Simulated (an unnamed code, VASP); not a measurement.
One calculation of VSi2, two programs

```xyz
6
Lattice="3.6175 0.0000 0.0000 0.0000 3.6175 0.0000 0.0000 0.0000 5.5196" Properties=species:S:1:pos:R:3 pbc="T T T"
V     0.0000    1.8088    3.8637
V     1.8088    0.0000    1.6559
Si    0.0000    0.0000    0.0000
Si    1.8088    1.8088    0.0000
Si    0.0000    1.8088    1.4903
Si    1.8088    0.0000    4.0293
```

Alike in both runs: task relaxation of cell and atoms; functional PBE; k mesh 6 × 6 × 4; occupations gaussian, width 0.1 eV; no spin polarisation.

|  | VASP | unnamed code |
| --- | --- | --- |
| version | VASP 6.6.1 | unnamed code |
| potentials or method | VASP PAW PBE potentials, release 64 (V_sv, Si), cutoff 600 eV | scalar-relativistic, plane waves, PAW |
| valence electrons in the cell | 42 | 42 |

```tsv
	VASP	unnamed code	unnamed code less VASP
gap on the k mesh at the Fermi level, each at its own relaxed structure (eV)	none	none	-
relaxed volume (Å³/atom)	13.88	13.89	+0.014
relaxed cell length with the largest relative difference (Å)	7.579	7.592	+0.0130
```

A gap of «none» marks a metal or a gap that the smearing closes.

Noted on VASP's run: the volume moved by over 15 %.

Run times:

|  | VASP | unnamed code |
| --- | --- | --- |
| wall time | not given | 62 s |
| run on | 1 core | 1 thread |
| processor | Intel Xeon Platinum 8488C (Sapphire Rapids) | Arm Neoverse V2 |
| launch command | `mpirun -np 1 vasp_std > vasp.out` | `dft run input.yaml --threads 1 --pin off --max-ram 2560MiB --backend cpu --events-out ev --progress --plain --runs-dir out` |

Each run was timed once on a shared host, so it is rough. The unnamed code's time covers its whole relaxation, of 18 steps. The unnamed code was a development build. These times show the scale of the cost.
